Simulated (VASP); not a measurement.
# YAl14O24 (a cell with a defect) in VASP: single point with LDA

Aim: the single point of YAl14O24 (a cell with a defect) with LDA.

Program: VASP 6.6.1. These are calculated values, not measurements. Logs are shortened: lines on timing, memory, paths and dates and some standing lists are left out, and cuts for length are marked.

**1. The cell of the first run**

The cell holds a defect, 39 atoms: a = 5.181 Å, b = 10.361 Å, c = 10.361 Å, α = 55.29°, β = 55.29°, γ = 55.29°.

**2. Single point, LDA**

Input file INCAR:

```
PREC = Accurate
ENCUT = 520
EDIFF = 1E-6
ISMEAR = -1
SIGMA = 0.01
LREAL = Auto
LASPH = T
NELM = 120
ALGO = Normal
ISIF = 2
LWAVE = F
LCHARG = F
NELECT = 200.0
NBANDS = 124
GGA_COMPAT = F
```

Input file KPOINTS:

```
Automatic mesh
0
Gamma
  1 1 1
  0.25 0.25 0.25
```

Input file POSCAR:

```
YAl14O24
1.0
    2.4039417600      1.3879164200      4.3742070900
   -4.8078835200      2.7758328500      8.7484141900
    0.0000000000     -5.5516656900      8.7484141900
Y Al O
1 14 24
Direct
    0.7512356000      0.3716408700      0.3769953800
    0.1484405800      0.0750014100      0.0754056800
    0.3755507200      0.1687550300      0.1662094300
    0.6529353200      0.3292871300      0.8103841000
    0.8512458700      0.4228529300      0.9317254700
    0.1663477800      0.0668557800      0.5805289800
    0.3363458600      0.1680408300      0.6816934800
    0.6513085700      0.8168834700      0.3257331600
    0.8498195400      0.9381636300      0.4192825500
    0.1717694000      0.5779850800      0.0669532600
    0.3307347800      0.6817100400      0.1706051000
    0.6553367600      0.8205547700      0.8262020700
    0.8472909700      0.9224492900      0.9280282100
    0.1270577300      0.5823979900      0.5798307900
    0.3542729000      0.6731088300      0.6736319200
    0.4491029900      0.0292146100      0.3727444300
    0.9771720000      0.1200450100      0.2712903900
    0.1652494200      0.3740367400      0.1673320800
    0.7686026600      0.2201840000      0.0214112500
    0.2513343400      0.2560271000      0.4925871000
    0.5685110400      0.4901203200      0.1103085600
    0.4380403900      0.0192870500      0.8841765100
    0.9416712900      0.1153796600      0.7956123300
    0.0535948100      0.3758007200      0.7193298500
    0.7511140800      0.1631865100      0.5855827000
    0.2668578900      0.2737718000      0.9604693300
    0.5256903800      0.4772220000      0.6285592800
    0.3374718100      0.5812284700      0.3745413800
    0.9341395200      0.6382963900      0.2584717100
    0.0450328900      0.8836765300      0.2163469400
    0.7513548200      0.7220296000      0.0265603800
    0.2358430000      0.7880719300      0.4747927600
    0.5657870500      0.9689441000      0.1233081200
    0.4577244900      0.5322052500      0.8649068000
    0.9368911700      0.6252649600      0.7796844700
    0.0646572800      0.8644107000      0.7292907300
    0.7341226400      0.7271606800      0.5284074800
    0.2513254000      0.7851402800      0.9634520900
    0.5610537100      0.9530407700      0.6332276800
```

Potentials or basis: VASP PAW LDA potentials, release 64 (Y_sv, Al, O).

Launch:

```sh
$ cat potpaw_LDA.64/Y_sv/POTCAR potpaw_LDA.64/Al/POTCAR potpaw_LDA.64/O/POTCAR > POTCAR
$ mpirun -np 1 vasp_std > vasp.out
```

OUTCAR:

```text
PREC = Accurate
   ENCUT = 520
   EDIFF = 1E-6
   ISMEAR = -1
   LREAL = Auto
   LASPH = T
   NELM = 120
   ISIF = 2
   NELECT = 200.0

 ion  position               nearest neighbor table
   1  0.751  0.372  0.377-  28 2.00  18 2.00  25 2.01  27 2.77  17 2.77  21 2.80  29 2.80  20 2.82
                            20 2.82   7 2.98   6 2.98  14 3.01   3 3.02  10 3.03  11 3.03
   2  0.148  0.075  0.075-  30 1.84  19 1.84  22 1.86  17 1.92  26 1.96  33 2.01   3 2.61   9 2.75
                             5 2.79  13 2.81   3 3.19  11 3.25   7 3.25
   3  0.376  0.169  0.166-  18 1.76  19 1.88  16 1.90  33 1.92  17 1.92  26 2.02   2 2.61   8 2.82
                             4 2.85   1 3.02   2 3.19
   4  0.653  0.329  0.810-  27 1.82  26 1.87  23 1.88  24 1.96  34 2.01  19 2.08   7 2.74  15 2.75
                             5 2.75   3 2.85   5 3.26  13 3.31
   5  0.851  0.423  0.932-  21 1.81  26 1.88  35 1.89  19 1.95  34 2.00  24 2.05  10 2.73   4 2.75
                             2 2.79  14 2.82  12 3.25   4 3.26
   6  0.166  0.067  0.581-  25 1.76  20 1.83  16 1.91  39 1.91  36 1.92  23 2.06   7 2.52   9 2.74
                            13 2.80   1 2.98  15 3.25
   7  0.336  0.168  0.682-  25 1.76  20 1.83  24 1.91  23 1.91  22 1.93  39 2.06   6 2.52   4 2.74
                            12 2.80   1 2.98   2 3.25
   8  0.651  0.817  0.326-  29 1.81  32 1.88  33 1.89  37 1.95  30 2.00  16 2.05  11 2.73   9 2.75
                            15 2.79   3 2.82  13 3.25   9 3.26
   9  0.850  0.938  0.419-  17 1.82  32 1.87  39 1.88  16 1.96  30 2.01  37 2.08   6 2.74   2 2.75
                             8 2.75  14 2.85   8 3.26  12 3.31
  10  0.172  0.578  0.067-  18 1.76  29 1.90  34 1.90  21 1.93  31 1.94  38 1.95  11 2.51   5 2.73
[... 21 lines left out ...]
  26  0.267  0.274  0.960-   4 1.87   5 1.88   2 1.96   3 2.02
  27  0.526  0.477  0.629-   4 1.82  15 1.92  14 1.92   1 2.77
  28  0.337  0.581  0.375-  14 1.76  11 1.76   1 2.00
  29  0.934  0.638  0.258-   8 1.81  10 1.90  11 1.93   1 2.80
  30  0.045  0.884  0.216-   2 1.84  11 1.90   8 2.00   9 2.01
  31  0.751  0.722  0.027-  10 1.94  11 1.94  12 1.95  13 1.95
  32  0.236  0.788  0.475-   9 1.87   8 1.88  15 1.96  14 2.02
  33  0.566  0.969  0.123-  13 1.84   8 1.89   3 1.92   2 2.01
  34  0.458  0.532  0.865-  15 1.84  10 1.90   5 2.00   4 2.01
  35  0.937  0.625  0.780-  12 1.84   5 1.89  14 1.92  15 2.01
  36  0.065  0.864  0.729-  15 1.86   6 1.92  12 1.97  13 1.97
  37  0.734  0.727  0.528-  15 1.84  14 1.88   8 1.95   9 2.08
  38  0.251  0.785  0.963-  12 1.85  13 1.85  11 1.95  10 1.95
  39  0.561  0.953  0.633-  12 1.83   9 1.88   6 1.91   7 2.06

  LATTYP: Found a base centered monoclinic cell.
 ALAT       =    14.1357249055
 B/A-ratio  =     0.6802457681
 C/A-ratio  =     0.3664920511
 COS(beta)  =    -0.1016821385

  Lattice vectors:

 A1 = (   7.2118252800,  -1.3879164300,  -4.3742071000)
 A2 = (   2.4039417600,   6.9395821100,  -4.3742071000)
 A3 = (   2.4039417600,   1.3879164200,   4.3742070900)

Analysis of symmetry for initial positions (statically):
=====================================================================
 Subroutine PRICEL returns:
 Original cell was already a primitive cell.

 Routine SETGRP: Setting up the symmetry group for a
 base centered monoclinic supercell.

 Subroutine GETGRP returns: Found  1 space group operations
 (whereof  1 operations were pure point group operations)
 out of a pool of  4 trial point group operations.

The static configuration has the point symmetry C_1 .

Analysis of symmetry for dynamics (positions and initial velocities):
=====================================================================
 Subroutine PRICEL returns:
 Original cell was already a primitive cell.

 Routine SETGRP: Setting up the symmetry group for a
 base centered monoclinic supercell.

 Subroutine GETGRP returns: Found  1 space group operations
 (whereof  1 operations were pure point group operations)
 out of a pool of  4 trial point group operations.

The dynamic configuration has the point symmetry C_1 .

 Subroutine INISYM returns: Found  1 space group operations
 (whereof  1 operations are pure point group operations),
 and found     1 'primitive' translations

----------------------------------------------------------------------------------------

                                     Primitive cell

[... 50 lines left out ...]

  ion indices of the primitive-cell ions
   primitive index   ion index
                 1           1
                 2           2
                 3           3
                 4           4
                 5           5
                 6           6
[... 31 lines left out ...]
                38          38
                39          39

----------------------------------------------------------------------------------------

 KPOINTS: Automatic mesh

Automatic generation of k-mesh.
 Grid dimensions read from file:
 generate k-points for:    1    1    1

 Generating k-lattice:

  Cartesian coordinates                     Fractional coordinates (reciprocal lattice)
     0.207991728  0.120084080  0.076204287     1.000000000  0.000000000  0.000000000
    -0.103995864  0.060042040  0.038102144    -0.000000000  1.000000000  0.000000000
    -0.000000000 -0.120084080  0.038102144     0.000000000  0.000000000  1.000000000

  Length of vectors
     0.251967932  0.125983966  0.125983966

  Shift w.r.t. Gamma in fractional coordinates (k-lattice)
     0.250000000  0.250000000  0.250000000

 Subroutine IBZKPT returns following result:
 ===========================================

 Found      1 irreducible k-points:

 Following reciprocal coordinates:
            Coordinates               Weight
  0.250000  0.250000  0.250000      2.000000
   k-points           NKPTS =      1   k-points in BZ     NKDIM =      1   number of bands    NBANDS=    124
   number of dos      NEDOS =    301   number of ions     NIONS =     39
   total plane-waves  NPLWV = 256000
   dimension x,y,z NGX =    40 NGY =   80 NGZ =   80
   dimension x,y,z NGXF=    80 NGYF=  160 NGZF=  160
   ions per type =               1  14  24
   NGX,Y,Z   is equivalent  to a cutoff of  12.84, 12.84, 12.84 a.u.
   NGXF,Y,Z  is equivalent  to a cutoff of  25.67, 25.67, 25.67 a.u.
 SYSTEM =  unknown system
   PREC   = accura    normal or accurate (medium, high low for compatibility)
   ISTART =      0    job   : 0-new  1-cont  2-samecut
   ICHARG =      2    charge: 1-file 2-atom 10-const
   ISPIN  =      1    spin polarized calculation?
   LNONCOLLINEAR =      F non collinear calculations
   LSORBIT =      F    spin-orbit coupling
   LASPH  =      T    aspherical Exc in radial PAW
   ENCUT  =  520.0 eV  38.22 Ry    6.18 a.u.   9.63 19.27 19.27*2*pi/ulx,y,z
   NELM   =    120;   NELMIN=  2; NELMDL= -5     # of ELM steps
   EDIFF  = 0.1E-05   stopping-criterion for ELM
   LREAL  =      T    real-space projection
   EDIFFG = 0.1E-04   stopping-criterion for IOM
   NSW    =      0    number of steps for IOM
   IBRION =     -1    ionic relax: 0-MD 1-quasi-New 2-CG
   NFREE  =      0    steps in history (QN), initial steepest desc. (CG)
   ISIF   =      2    stress and relaxation
   ISYM   =      2    0-nonsym 1-usesym 2-fastsym
   POTIM  = 0.5000    time-step for ionic-motion
   TEBEG  =    0.0;   TEEND  =   0.0 temperature during run
   PSTRESS=    0.0 pullay stress
   NELECT =     200.0000    total number of electrons
   NUPDOWN=      -1.0000    fix difference up-down
   EMIN   =  10.00;   EMAX   =-10.00  energy-range for DOS
   EFERMI =   0.00;   METHOD = LEGACY
   ISMEAR =    -1;   SIGMA  =   0.01  broadening in eV -4-tet -1-fermi 0-gaus
   EFERMI_NEDOS =   21; number of points for ismear=-14 and -15
   IALGO  =     38    algorithm
   IMIX   =      4    mixing-type and parameters
     AMIX     =   0.40;   BMIX     =  1.00
     AMIX_MAG =   1.60;   BMIX_MAG =  1.00
  volume/ion in A,a.u.               =       8.98        60.61
  Fermi-wavevector in a.u.,A,eV,Ry     =   1.358164  2.566558 25.097435  1.844609
  Thomas-Fermi vector in A             =   2.485021
   LORBIT       =      0    0 simple, 1 ext, 2 COOP (PROOUT), +10 PAW based schemes
   GGA     = CA    functional components
   LHFCALC =     F    Hartree Fock is set to
   AEXX    =    0.0000 exact exchange contribution
   IVDW    =     0    specifies the selected vdW correction
   LEPSILON=     F    determine dielectric tensor
   LRPA    =     F    only Hartree local field effects (RPA)
 non-spin polarized calculation
  energy-cutoff  :      520.00
  volume of cell :      350.27
 maximum number of plane-waves:      9444
 NGX is ok and might be reduce to    40
   NGX = 19   NGY = 39   NGZ = 39

 number of electron     200.0000011 magnetization

 Free energy of the ion-electron system (eV)
  ---------------------------------------------------
  ext. energy  EPLUGINS =         0.00000000
  ---------------------------------------------------
  free energy    TOTEN  =      -299.11486229 eV

  energy without entropy =     -299.11486229  energy(sigma->0) =     -299.11486229

 E-fermi :   6.5205     XC(G=0): -12.0407

 val. band max:        6.2480449429   @ k =   0.2500   0.2500   0.2500
 cond. band min:      11.8102813071   @ k =   0.2500   0.2500   0.2500
 fundamental gap:      5.5622363642
 Fermi energy:         6.5204649295

 k-point     1 :       0.2500    0.2500    0.2500
  band No.  band energies     occupation
      1     -33.5957      2.00000
      2     -15.0911      2.00000
      3     -15.0682      2.00000
      4     -13.8913      2.00000
      5     -13.7687      2.00000
      6     -12.9258      2.00000
[... 104 lines left out ...]
    111      14.3959      0.00000
    112      14.5989      0.00000
 [bands above 112 left out]

------------------------ aborting loop because EDIFF is reached ----------------------------------------

  FORCE on cell =-STRESS in cart. coord.  units (eV):
  Direction    XX          YY          ZZ          XY          YZ          ZX
  --------------------------------------------------------------------------------------
  -------------------------------------------------------------------------------------
  Total       38.7237773     39.1177222     16.0143707     -0.3617130      0.1188345      0.2238948
  in kB      177.1293208    178.9312936     73.2525287     -1.6545383      0.5435699      1.0241340
  external PRESSURE =     143.1043810 kB  Pullay stress =       0.0000000 kB

 VOLUME and BASIS-vectors are now :
 -----------------------------------------------------------------------------
  energy-cutoff  :      520.00
  volume of cell :      350.27
      direct lattice vectors                 reciprocal lattice vectors
     2.403941760  1.387916420  4.374207090     0.207991728  0.120084080  0.076204287
    -4.807883520  2.775832850  8.748414190    -0.103995864  0.060042040  0.038102144
     0.000000000 -5.551665690  8.748414190    -0.000000000 -0.120084080  0.038102144

 POSITION                                       TOTAL-FORCE (eV/Angst)
 -----------------------------------------------------------------------------------
      0.01912     -0.01869      9.83544        -0.003031      0.033515     -0.001792
     -0.00376     -0.00441      1.96513        -0.008704      0.014785      0.008530
      0.09145      0.06693      4.57314        -0.066016      0.018909      0.012879
     -0.01356     -2.67872     12.82639         0.007511     -0.015710      0.006239
      0.01332     -2.81740     15.57394         0.005882     -0.004213     -0.009209
      0.07846     -2.80645      6.39123        -0.047986     -0.009328     -0.031545
[... 31 lines left out ...]
     -3.17069     -2.82053     16.39676         0.050511     -0.087853     -0.000278
     -3.23337     -0.09129     16.33150        -0.091620     -0.001327     -0.001270
 -----------------------------------------------------------------------------------
    total drift:                               -0.006676      0.003624      0.000173

  FREE ENERGIE OF THE ION-ELECTRON SYSTEM (eV)
  ---------------------------------------------------
  free  energy   TOTEN  =      -299.1148622941 eV

  energy  without entropy=     -299.1148622941  energy(sigma->0) =     -299.11486229
```

It took 2.6 min on 1 thread of Intel Xeon 8481C, shared host; peak memory 0.42 GiB.

What came out:

```yaml
Free_energy: -299.1149 eV
Largest_force: 0.355 eV/Å
```

Forces on the atoms (eV/Å):
```
Y   -0.003  0.034 -0.002
Al  -0.009  0.015  0.009
Al  -0.066  0.019  0.013
Al   0.008 -0.016  0.006
Al   0.006 -0.004 -0.009
Al  -0.048 -0.009 -0.032
Al   0.023  0.023  0.033
Al   0.004 -0.003  0.013
Al   0.005 -0.010 -0.002
Al   0.040 -0.064 -0.011
Al   0.046 -0.065  0.011
Al  -0.011  0.006 -0.018
Al   0.003  0.013  0.018
Al   0.028  0.062 -0.012
Al  -0.009  0.016 -0.007
O    0.136 -0.011 -0.006
O    0.248  0.096 -0.067
O   -0.025 -0.031 -0.026
O   -0.038  0.067 -0.001
O    0.180 -0.306 -0.009
O   -0.229  0.176 -0.069
O    0.104  0.007 -0.001
O    0.053  0.081 -0.013
O   -0.067 -0.120  0.016
O    0.015  0.016  0.008
O    0.043 -0.084  0.005
O   -0.228 -0.160  0.060
O    0.021  0.004  0.027
O   -0.042  0.281  0.070
O   -0.045 -0.075 -0.002
O   -0.078  0.134  0.001
O    0.052 -0.082 -0.002
O   -0.094  0.008 -0.004
O    0.081 -0.002  0.005
O    0.040  0.089  0.000
O   -0.058 -0.082  0.002
O   -0.047  0.067 -0.001
O    0.051 -0.088  0.000
O   -0.092 -0.001 -0.001
```

Caveat: the k points lie up to 1.22 Å⁻¹ apart, too coarse for converged energies, forces and pressures; the cell carries a net charge on a neutralising background, which shifts energy and pressure; the cell is charged against a uniform background, so pressure and absolute levels hang on convention.
